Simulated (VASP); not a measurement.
Set up this calculation in VASP 6.6.1, as the native input.

```
Task                   : single point
Functional             : r2SCAN
Potentials or basis    : VASP PAW PBE potentials, release 64 (Ti_sv, O)
Cutoff                 : 660 eV
k mesh                 : 6 × 6 × 10
Occupations            : gaussian, width 0.02 eV
Spin                   : no spin polarisation
Dipole correction      : no
Further INCAR settings : ALGO = Normal; EDIFF = 1e-06; NBANDS = 33
```

TiO2:

```
Ti O
1.0
     4.59738    0.00000    0.00000
     0.00000    4.59738    0.00000
     0.00000    0.00000    2.95422
Ti O
2 4
Direct
  0.00000 0.00000 0.00000
  0.50000 0.50000 0.50000
  0.30461 0.30461 0.00000
  0.69539 0.69539 0.00000
  0.19539 0.80461 0.50000
  0.80461 0.19539 0.50000
```

These files were run (other wordings do the same):

POSCAR

```
TiO2
1.0
    4.5973758617      0.0000000000      0.0000000000
    0.0000000000      4.5973758617      0.0000000000
    0.0000000000      0.0000000000      2.9542189125
Ti O
2 4
Direct
    0.0000000000      0.0000000000      0.0000000000
    0.5000000000      0.5000000000      0.5000000000
    0.3046076787      0.3046076787      0.0000000000
    0.6953923213      0.6953923213      0.0000000000
    0.1953923213      0.8046076787      0.5000000000
    0.8046076787      0.1953923213      0.5000000000
```

INCAR.step1

```
PREC = Accurate ; ENCUT = 660
ISMEAR = 0 ; SIGMA = 0.02
LREAL = False ; LASPH = True
NELM = 120 ; NBANDS = 33
GGA = PE ; ALGO = Normal
EDIFF = 1E-5 ; LWAVE = True
LCHARG = False ; GGA_COMPAT = False
```

INCAR.step2

```
PREC = Accurate ; ENCUT = 660
EDIFF = 1E-6 ; ISMEAR = 0
SIGMA = 0.02 ; LREAL = False
LASPH = True ; NELM = 120
ALGO = Normal ; ISIF = 2
LWAVE = False ; LCHARG = False
METAGGA = R2SCAN ; LMIXTAU = True
NBANDS = 33 ; ISTART = 1
GGA_COMPAT = False
```

KPOINTS

```
Automatic mesh
0
Gamma
  6 6 10
```

Potentials or basis: VASP PAW PBE potentials, release 64 (Ti_sv, O).

Launch:

```console
$ cat potpaw_PBE.64/Ti_sv/POTCAR potpaw_PBE.64/O/POTCAR > POTCAR
$ cp INCAR.step1 INCAR
$ mpirun -np 1 vasp_std > vasp.out
$ cp INCAR.step2 INCAR
$ mpirun -np 1 vasp_std > vasp.out
```

It gave:

| Property | Result |
| --- | --- |
| Pressure | 0.9 GPa |
| Largest force | 0.026 eV/Å |
| Band gap on the k mesh | 2.23 eV |

Caveat: the PAW data sets were made with another functional, which shifts forces and pressure a little.

It took 11 min on 1 thread of Oxide Virtual Turin-like Processor, with other jobs on the host, peak memory 0.27 GiB.
